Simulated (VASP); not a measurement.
## BN: single point with PBE

BN:

```
B N
1.0
     2.51228    0.00000    0.00000
    -1.25614    2.17570    0.00000
     0.00000    0.00000    7.67430
B N
2 2
Direct
  0.33333 0.66667 0.00000
  0.66667 0.33333 0.50000
  0.33333 0.66667 0.50000
  0.66667 0.33333 0.00000
```

| Property | Result |
| --- | --- |
| Program | VASP 6.6.1 |
| Task | single point |
| Functional | PBE |
| Potentials or basis | VASP PAW PBE potentials, release 64 (B, N) |
| Cutoff | 600 eV |
| k mesh | 9 × 9 × 6 |
| Occupations | gaussian, width 0.1 eV |
| Spin | no spin polarisation |

| Quantity | Value |
| --- | --- |
| Pressure | 0.0 GPa |
| Band gap on the k mesh | 4.55 eV (least direct gap 4.65 eV) |

Stress tensor (GPa, compression positive):
```
-0.07  0.00  0.00
 0.00 -0.07  0.00
 0.00  0.00  0.18
```

Levels at points of the mesh, in eV from the valence-band top:
| k point | band 5 | band 6 | band 7 | band 8 | band 9 | band 10 | band 11 | band 12 |
| --- | --- | --- | --- | --- | --- | --- | --- | --- |
| (0.00, 0.00, 0.00) | -1.35 | -1.35 | -1.34 | -1.34 | 4.61 | 8.62 | 10.98 | 11.50 |
| (0.00, 0.00, 0.50) | -1.34 | -1.34 | -1.34 | -1.34 | 6.24 | 6.24 | 11.52 | 11.52 |

Wall time 34 s on 1 thread of AMD EPYC (Zen 4), on a shared host, peak memory 0.15 GiB.

Caveat: this functional lacks dispersion, which binds layers or chains, so the pressure and a relaxed spacing across them are unreliable. A k mesh can miss the band edges.
